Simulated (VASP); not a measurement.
Set up this calculation in VASP 6.6.1, as the native input.

| Item | Value |
| --- | --- |
| Task | single point |
| Functional | revPBE |
| Potentials or basis | VASP PAW PBE potentials, release 64 (Si, C) |
| Cutoff | 600 eV |
| k mesh | 14 × 14 × 14 |
| Occupations | gaussian, width 0.1 eV |
| Spin | no spin polarisation |
| Dipole correction | no |
| Further INCAR settings | ALGO = Normal; EDIFF = 1e-06; NBANDS = 16 |

The structure of SiC3 lies in POSCAR:

```
SiC3
1.0
    3.2021239026      0.0000000000      0.0000000000
    0.0000000000      3.2021239026      0.0000000000
    0.0000000000      0.0000000000      3.2021239026
Si C
1 3
Direct
    0.0000000000      0.0000000000      0.0000000000
    0.5000000000      0.0000000000      0.5000000000
    0.0000000000      0.5000000000      0.5000000000
    0.5000000000      0.5000000000      0.0000000000
```

One way to write it, as run:

INCAR

```
  PREC = Accurate
  ENCUT = 600
  EDIFF = 1E-6
  ISMEAR = 0
  SIGMA = 0.1
  LREAL = False
  LASPH = True
  NELM = 120
  ALGO = Normal
  ISIF = 2
  LWAVE = False
  LCHARG = True
  GGA = RE
  LELF = True
  LVHAR = True
  NBANDS = 16
  GGA_COMPAT = False
```

KPOINTS

```
Automatic mesh
0
Gamma
  14 14 14
```

Potentials or basis: VASP PAW PBE potentials, release 64 (Si, C).

Run with:

```sh
$ cat potpaw_PBE.64/Si/POTCAR potpaw_PBE.64/C/POTCAR > POTCAR
$ mpirun -np 1 vasp_std > vasp.out
```

It gave:

```
Pressure               : 1.9 GPa
Band gap on the k mesh : zero (bands 8 and 9 overlap by 3.44 eV)
```

Caveat: the PAW data sets were made with another functional, which shifts forces and pressure a little.

Run time: 62 s on 1 thread of Intel(R) Xeon(R) Processor (Emerald Rapids) (shared host), peak memory 0.19 GiB.
